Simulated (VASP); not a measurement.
# BP (F-43m) in VASP: a series of runs

Aim: see how the results for BP move with the level of theory and the settings. Levels: PBE, PBE0. Tasks: single point.

Everything below comes from runs of VASP 6.6.1. Logs are shortened: lines on timing, memory, paths and dates and some standing lists are left out, and cuts for length are marked.

## (1) The cell of the first run

It takes space group F-43m (No. 216, cubic). Conventional cell: a = 4.538 Å, b = 4.538 Å, c = 4.538 Å, α = 90.00°, β = 90.00°, γ = 90.00°. Within 2.6 Å of B (site symmetry -43m) lie 4 P at 1.97 Å. P (site symmetry -43m) has 4 B at 1.97 Å within 2.6 Å.

## (2) Single point, PBE

Input file INCAR:

```
SYSTEM = BP
ALGO     = Normal         ! electronic algorithm
EDIFF    = 1E-6           ! SCF threshold, eV
ENCUT    = 500            ! plane-wave cutoff, eV
GGA      = PE             ! functional
GGA_COMPAT= .FALSE.      
ISIF     = 2              ! what is computed and relaxed
ISMEAR   = 0              ! smearing method
LASPH    = .TRUE.         ! aspherical terms in the spheres
LCHARG   = .FALSE.        ! write CHGCAR
LREAL    = .FALSE.        ! projectors in reciprocal space
LWAVE    = .FALSE.        ! write WAVECAR
NBANDS   = 11             ! bands
NELM     = 120            ! most SCF steps
PREC     = Accurate       ! precision mode
SIGMA    = 0.01           ! smearing width, eV
```

Input file KPOINTS:

```
k-points
0
G
  4 4 4
  0 0 0
```

Input file POSCAR:

```
BP
1.0
    0.0000000000      2.2690000000      2.2690000000
    2.2690000000      0.0000000000      2.2690000000
    2.2690000000      2.2690000000      0.0000000000
B P
1 1
Direct
    0.0000000000      0.0000000000      0.0000000000
    0.7500000000      0.7500000000      0.7500000000
```

Potentials or basis: VASP PAW PBE potentials, release 64 (B, P).

Command:

```sh
> cat potpaw_PBE.64/B/POTCAR potpaw_PBE.64/P/POTCAR > POTCAR
> mpirun -np 1 vasp_std > vasp.out
```

OUTCAR:

```text
SYSTEM = BP
   EDIFF = 1E-6
   ENCUT = 500
   GGA = PE
   ISIF = 2
   ISMEAR = 0
   LASPH = .TRUE.
   LREAL = .FALSE.
   NELM = 120
   PREC = Accurate

 ion  position               nearest neighbor table
   1  0.000  0.000  0.000-   2 1.97   2 1.97   2 1.97   2 1.97
   2  0.750  0.750  0.750-   1 1.97   1 1.97   1 1.97   1 1.97

  LATTYP: Found a face centered cubic cell.
 ALAT       =     4.5380000000

  Lattice vectors:

 A1 = (   0.0000000000,   2.2690000000,   2.2690000000)
 A2 = (   2.2690000000,   0.0000000000,   2.2690000000)
 A3 = (   2.2690000000,   2.2690000000,   0.0000000000)

Analysis of symmetry for initial positions (statically):
=====================================================================
 Subroutine PRICEL returns:
 Original cell was already a primitive cell.

 Routine SETGRP: Setting up the symmetry group for a
 face centered cubic supercell.

 Subroutine GETGRP returns: Found 24 space group operations
 (whereof 24 operations were pure point group operations)
 out of a pool of 48 trial point group operations.

The static configuration has the point symmetry T_d .

Analysis of symmetry for dynamics (positions and initial velocities):
=====================================================================
 Subroutine PRICEL returns:
 Original cell was already a primitive cell.

 Routine SETGRP: Setting up the symmetry group for a
 face centered cubic supercell.

 Subroutine GETGRP returns: Found 24 space group operations
 (whereof 24 operations were pure point group operations)
 out of a pool of 48 trial point group operations.

The dynamic configuration has the point symmetry T_d .

 Subroutine INISYM returns: Found 24 space group operations
 (whereof 24 operations are pure point group operations),
 and found     1 'primitive' translations

----------------------------------------------------------------------------------------

                                     Primitive cell

  volume of cell :      23.3633

  direct lattice vectors                    reciprocal lattice vectors
     0.000000000  2.269000000  2.269000000    -0.220361393  0.220361393  0.220361393
     2.269000000  0.000000000  2.269000000     0.220361393 -0.220361393  0.220361393
     2.269000000  2.269000000  0.000000000     0.220361393  0.220361393 -0.220361393

  length of vectors
     3.208850573  3.208850573  3.208850573     0.381677128  0.381677128  0.381677128

  position of ions in fractional coordinates (direct lattice)
     0.000000000  0.000000000  0.000000000
     0.750000000  0.750000000  0.750000000

  ion indices of the primitive-cell ions
   primitive index   ion index
                 1           1
                 2           2

----------------------------------------------------------------------------------------

 KPOINTS: k-points

Automatic generation of k-mesh.
 Grid dimensions read from file:
 generate k-points for:    4    4    4

 Generating k-lattice:

  Cartesian coordinates                     Fractional coordinates (reciprocal lattice)
    -0.055090348  0.055090348  0.055090348     0.250000000  0.000000000  0.000000000
     0.055090348 -0.055090348  0.055090348     0.000000000  0.250000000  0.000000000
     0.055090348  0.055090348 -0.055090348     0.000000000  0.000000000  0.250000000

  Length of vectors
     0.095419282  0.095419282  0.095419282

  Shift w.r.t. Gamma in fractional coordinates (k-lattice)
     0.000000000  0.000000000  0.000000000

 Subroutine IBZKPT returns following result:
 ===========================================

 Found      8 irreducible k-points:

 Following reciprocal coordinates:
            Coordinates               Weight
  0.000000  0.000000  0.000000      1.000000
  0.250000  0.000000  0.000000      8.000000
  0.500000  0.000000  0.000000      4.000000
  0.250000  0.250000  0.000000      6.000000
  0.500000  0.250000  0.000000     24.000000
 -0.250000  0.250000  0.000000     12.000000
  0.500000  0.500000  0.000000      3.000000
 -0.250000  0.500000  0.250000      6.000000
   k-points           NKPTS =      8   k-points in BZ     NKDIM =      8   number of bands    NBANDS=     11
   number of dos      NEDOS =    301   number of ions     NIONS =      2
   total plane-waves  NPLWV =  13824
   dimension x,y,z NGX =    24 NGY =   24 NGZ =   24
   dimension x,y,z NGXF=    48 NGYF=   48 NGZF=   48
   ions per type =               1   1
   NGX,Y,Z   is equivalent  to a cutoff of  12.43, 12.43, 12.43 a.u.
   NGXF,Y,Z  is equivalent  to a cutoff of  24.87, 24.87, 24.87 a.u.
 SYSTEM =  BP
   PREC   = accura    normal or accurate (medium, high low for compatibility)
   ISTART =      0    job   : 0-new  1-cont  2-samecut
   ICHARG =      2    charge: 1-file 2-atom 10-const
   ISPIN  =      1    spin polarized calculation?
   LNONCOLLINEAR =      F non collinear calculations
   LSORBIT =      F    spin-orbit coupling
   LASPH  =      T    aspherical Exc in radial PAW
   ENCUT  =  500.0 eV  36.75 Ry    6.06 a.u.   5.85  5.85  5.85*2*pi/ulx,y,z
   NELM   =    120;   NELMIN=  2; NELMDL= -5     # of ELM steps
   EDIFF  = 0.1E-05   stopping-criterion for ELM
   LREAL  =      F    real-space projection
   EDIFFG = 0.1E-04   stopping-criterion for IOM
   NSW    =      0    number of steps for IOM
   IBRION =     -1    ionic relax: 0-MD 1-quasi-New 2-CG
   NFREE  =      0    steps in history (QN), initial steepest desc. (CG)
   ISIF   =      2    stress and relaxation
   ISYM   =      2    0-nonsym 1-usesym 2-fastsym
   POTIM  = 0.5000    time-step for ionic-motion
   TEBEG  =    0.0;   TEEND  =   0.0 temperature during run
   PSTRESS=    0.0 pullay stress
   NELECT =       8.0000    total number of electrons
   NUPDOWN=      -1.0000    fix difference up-down
   EMIN   =  10.00;   EMAX   =-10.00  energy-range for DOS
   EFERMI =   0.00;   METHOD = LEGACY
   ISMEAR =     0;   SIGMA  =   0.01  broadening in eV -4-tet -1-fermi 0-gaus
   EFERMI_NEDOS =   21; number of points for ismear=-14 and -15
   IALGO  =     38    algorithm
   IMIX   =      4    mixing-type and parameters
     AMIX     =   0.40;   BMIX     =  1.00
     AMIX_MAG =   1.60;   BMIX_MAG =  1.00
  volume/ion in A,a.u.               =      11.68        78.83
  Fermi-wavevector in a.u.,A,eV,Ry     =   1.145320  2.164342 17.847562  1.311759
  Thomas-Fermi vector in A             =   2.282009
   LORBIT       =      0    0 simple, 1 ext, 2 COOP (PROOUT), +10 PAW based schemes
   GGA     = PE    functional components
   LHFCALC =     F    Hartree Fock is set to
   AEXX    =    0.0000 exact exchange contribution
   IVDW    =     0    specifies the selected vdW correction
   LEPSILON=     F    determine dielectric tensor
   LRPA    =     F    only Hartree local field effects (RPA)
 non-spin polarized calculation
 Gauss-broadening in eV      SIGMA  =   0.01
  energy-cutoff  :      500.00
  volume of cell :       23.36
 maximum number of plane-waves:       609
   NGX = 11   NGY = 11   NGZ = 11

 number of electron       8.0000000 magnetization

 Free energy of the ion-electron system (eV)
  ---------------------------------------------------
  ext. energy  EPLUGINS =         0.00000000
  ---------------------------------------------------
  free energy    TOTEN  =       -12.75854531 eV

  energy without entropy =      -12.75854531  energy(sigma->0) =      -12.75854531

 E-fermi :   7.5304     XC(G=0): -10.8876

 val. band max:        7.4741349472   @ k =   0.0000   0.0000   0.0000
 cond. band min:       8.7849834572   @ k =   0.5000   0.5000   0.0000
 fundamental gap:      1.3108485100
 Fermi energy:         7.5303889692

 k-point     1 :       0.0000    0.0000    0.0000
  band No.  band energies     occupation
      1      -8.0004      2.00000
      2       7.4741      2.00000
      3       7.4741      2.00000
      4       7.4741      2.00000
      5      10.8566      0.00000
      6      10.8566      0.00000
      7      10.8566      0.00000
      8      14.8497      0.00000
      9      18.9758      0.00000
     10      19.5767      0.00000
     11      19.5767      0.00000

 k-point     2 :       0.2500    0.0000    0.0000
  band No.  band energies     occupation
      1      -6.8942      2.00000
      2       2.6182      2.00000
      3       6.3531      2.00000
      4       6.3531      2.00000
      5      11.4667      0.00000
      6      12.2211      0.00000
      7      12.2211      0.00000
      8      17.0817      0.00000
      9      18.4115      0.00000
     10      18.4115      0.00000
     11      20.5046      0.00000

 k-point     3 :       0.5000    0.0000    0.0000
  band No.  band energies     occupation
      1      -4.6735      2.00000
      2      -1.5735      2.00000
      3       5.7120      2.00000
      4       5.7120      2.00000
      5      11.2471      0.00000
      6      12.1666      0.00000
      7      12.1666      0.00000
      8      17.5868      0.00000
      9      22.0813      0.00000
     10      22.0813      0.00000
     11      22.3036      0.00000

 k-point     4 :       0.2500    0.2500    0.0000
  band No.  band energies     occupation
      1      -6.5180      2.00000
      2       3.7745      2.00000
      3       4.7325      2.00000
      4       4.7325      2.00000
      5       9.2702      0.00000
      6      12.4077      0.00000
      7      15.1916      0.00000
      8      15.1916      0.00000
      9      19.5856      0.00000
     10      21.1694      0.00000
     11      22.8702      0.00000

 k-point     5 :       0.5000    0.2500    0.0000
  band No.  band energies     occupation
      1      -4.2756      2.00000
      2      -0.2353      2.00000
      3       2.6866      2.00000
      4       4.2770      2.00000
      5       9.9869      0.00000
      6      13.8924      0.00000
      7      15.6115      0.00000
      8      15.8111      0.00000
      9      20.6439      0.00000
     10      22.2462      0.00000
     11      24.8409      0.00000

 k-point     6 :      -0.2500    0.2500    0.0000
  band No.  band energies     occupation
      1      -5.1749      2.00000
      2       0.9979      2.00000
      3       2.2208      2.00000
      4       5.5332      2.00000
      5      11.3172      0.00000
      6      13.8335      0.00000
      7      14.9893      0.00000
      8      16.2286      0.00000
      9      17.4339      0.00000
     10      20.1423      0.00000
     11      24.9889      0.00000

 k-point     7 :       0.5000    0.5000    0.0000
  band No.  band energies     occupation
      1      -3.1427      2.00000
      2      -1.1179      2.00000
      3       3.3494      2.00000
      4       3.3494      2.00000
      5       8.7850      0.00000
      6       9.1143      0.00000
      7      19.5932      0.00000
      8      19.5932      0.00000
      9      22.7135      0.00000
     10      24.2077      0.00000
     11      25.4531      0.00000

 k-point     8 :      -0.2500    0.5000    0.2500
  band No.  band energies     occupation
      1      -2.8679      2.00000
      2      -0.5898      2.00000
      3       1.7828      2.00000
      4       1.9900      2.00000
      5      12.8010      0.00000
      6      14.2268      0.00000
      7      14.7120      0.00000
      8      14.9151      0.00000
      9      20.3167      0.00000
     10      23.6983      0.00000
     11      23.8401      0.00000

------------------------ aborting loop because EDIFF is reached ----------------------------------------

  FORCE on cell =-STRESS in cart. coord.  units (eV):
  Direction    XX          YY          ZZ          XY          YZ          ZX
  --------------------------------------------------------------------------------------
  -------------------------------------------------------------------------------------
  Total        0.2933555      0.2933555      0.2933555     -0.0000000      0.0000000      0.0000000
  in kB       20.1173794     20.1173794     20.1173794     -0.0000000      0.0000000      0.0000000
  external PRESSURE =      20.1173794 kB  Pullay stress =       0.0000000 kB

 VOLUME and BASIS-vectors are now :
 -----------------------------------------------------------------------------
  energy-cutoff  :      500.00
  volume of cell :       23.36
      direct lattice vectors                 reciprocal lattice vectors
     0.000000000  2.269000000  2.269000000    -0.220361393  0.220361393  0.220361393
     2.269000000  0.000000000  2.269000000     0.220361393 -0.220361393  0.220361393
     2.269000000  2.269000000  0.000000000     0.220361393  0.220361393 -0.220361393

 POSITION                                       TOTAL-FORCE (eV/Angst)
 -----------------------------------------------------------------------------------
      0.00000      0.00000      0.00000        -0.000000     -0.000000      0.000000
      3.40350      3.40350      3.40350         0.000000      0.000000     -0.000000
 -----------------------------------------------------------------------------------
    total drift:                               -0.000000     -0.000000     -0.000000

  FREE ENERGIE OF THE ION-ELECTRON SYSTEM (eV)
  ---------------------------------------------------
  free  energy   TOTEN  =       -12.7585453104 eV

  energy  without entropy=      -12.7585453104  energy(sigma->0) =      -12.75854531
```

It took 2.5 s on 1 thread of AMD EPYC 7R13 (Zen 3), shared host; peak memory 0.1 GiB.

What came out:

* Free energy: -12.7585 eV
* Pressure: 2.0 GPa
* Band gap on the k mesh: 1.31 eV (least direct gap 3.38 eV)

Levels at points of the mesh, in eV from the valence-band top:
```
           k point  band 1  band 2  band 3  band 4  band 5  band 6  band 7  band 8
(0.00, 0.00, 0.00)  -15.47    0.00    0.00    0.00    3.38    3.38    3.38    7.38
(0.50, 0.00, 0.00)  -12.15   -9.05   -1.76   -1.76    3.77    4.69    4.69   10.11
(0.50, 0.50, 0.00)  -10.62   -8.59   -4.12   -4.12    1.31    1.64   12.12   12.12
```

Caveat: the k points lie up to 0.60 Å⁻¹ apart. A k mesh can miss the band edges.

[end of part 1 of 2]
